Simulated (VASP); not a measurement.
**AlAs: single point with PBE+D3(BJ)**

System: AlAs, a slab with vacuum.

```
Al As
1.0
     4.28000    0.00000    0.00000
    -2.14000    3.70659    0.00000
     0.00000    0.00000   28.00000
Al As
1 1
Direct
  0.33333 0.66667 0.50255
  0.66667 0.33333 0.49745
```

```
Program             : VASP 6.6.1
Task                : single point
Functional          : PBE
Dispersion          : D3(BJ)
Potentials or basis : VASP PAW PBE potentials, release 64 (Al, As)
Cutoff              : 400 eV
k mesh              : 9 × 9 × 1
Occupations         : gaussian, width 0.02 eV
Spin                : no spin polarisation
```

```json
{
  "Largest force": "0.026 eV/Å",
  "Band gap on the k mesh": "0.32 eV (least direct gap 1.38 eV)",
  "Dispersion energy per atom": "-0.115 eV"
}
```

Forces in eV/Å, atoms in the order of the input:
```
Al   0.000  0.000  0.026
As   0.000  0.000 -0.026
```

Levels at points of the mesh, in eV from the valence-band top:
| k point | band 1 | band 2 | band 3 | band 4 | band 5 | band 6 | band 7 | band 8 | band 9 |
| --- | --- | --- | --- | --- | --- | --- | --- | --- | --- |
| (0.00, 0.00, 0.00) | -10.69 | -1.65 | -1.07 | -1.07 | 0.32 | 4.04 | 4.04 | 4.09 | 4.87 |

Run time: 96 s on 1 thread of Intel Xeon 8481C, on a shared host, peak memory 0.4 GiB.

Caveat: semilocal functionals underestimate gaps, and a narrow one can read as zero.
